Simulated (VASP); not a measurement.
A run of VASP 6.6.1:

The input INCAR:

```
SYSTEM = AlNi
PREC = Accurate ; ENCUT = 520
EDIFF = 1E-7 ; ISMEAR = 0
SIGMA = 0.15 ; LREAL = .False.
LASPH = .True. ; NELM = 100
ALGO = Fast ; ISIF = 2
LWAVE = .False. ; LCHARG = .False.
GGA = PE ; NBANDS = 14
```

KPOINTS

```
regular mesh
0
Gamma
  16 16 16
  0 0 0
```

The input POSCAR:

```
AlNi
1.0
    2.0426321522     -2.0425983492      0.0000000000
    2.0426321522      2.0425983492      0.0000000000
    0.0000000000      0.0000000000      2.9004437222
Al Ni
1 1
Direct
   -0.0276941742      0.0000000000     -0.0137909933
    0.5127310980      0.5000000000      0.5063397625
```

Potentials or basis: VASP PAW PBE potentials, release 64 (Al, Ni).

Run with:

```bash
$ cat potpaw_PBE.64/Al/POTCAR potpaw_PBE.64/Ni/POTCAR > POTCAR
$ mpirun -np 1 vasp_std > vasp.out
```

Hardware: 1 thread of Intel(R) Xeon(R) 6975P-C (Granite Rapids), with other jobs on the host.

Question: How long does it take, and how much memory?

Answer: Wall time 3.4 min on 1 thread of Intel(R) Xeon(R) 6975P-C (Granite Rapids), with other jobs on the host, peak memory 0.77 GiB. Counts: scf iterations 16, k points 2052.
